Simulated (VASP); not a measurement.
A run of VASP 6.6.1 is set up as follows.

The input INCAR:

```
SYSTEM = MgSe
PREC = Accurate
ENCUT = 600
EDIFF = 1E-6
ISMEAR = 0
SIGMA = 0.01
LREAL = .False.
LASPH = .True.
NELM = 120
ALGO = Normal
ISIF = 2
LWAVE = .False.
LCHARG = .False.
GGA = PE
NBANDS = 11
GGA_COMPAT = .False.
```

Contents of KPOINTS:

```
regular mesh
0
Gamma
  5 5 5
  0 0 0
```

The input POSCAR:

```
MgSe
1.0
   -0.0593785600      2.9392387200      2.9392387200
    2.9392387200     -0.0593785600      2.9392387200
    2.9392387200      2.9392387200     -0.0593785600
Mg Se
1 1
Direct
    0.0000000000      0.0000000000      0.0000000000
    0.2500000000      0.2500000000      0.2500000000
```

Potentials or basis: VASP PAW PBE potentials, release 64 (Mg, Se).

Launch:

```bash
$ cat potpaw_PBE.64/Mg/POTCAR potpaw_PBE.64/Se/POTCAR > POTCAR
$ mpirun -np 1 vasp_std > vasp.out
```

Task: What does it give for the band gap on the k mesh?

Result: 2.59 eV, direct.

Task: Estimate the pressure.

Result: 1.4 GPa.

Stress tensor (GPa, compression positive):
```
1.43 0.94 0.94
0.94 1.43 0.94
0.94 0.94 1.43
```

As with any semilocal functional, this PBE gap is likely too small.

Cost: the PBE single point behind this (2 atoms in its input) took 18 s of wall time on one MPI rank of AMD EPYC 9R45 (Zen 5). The host was shared with other jobs.
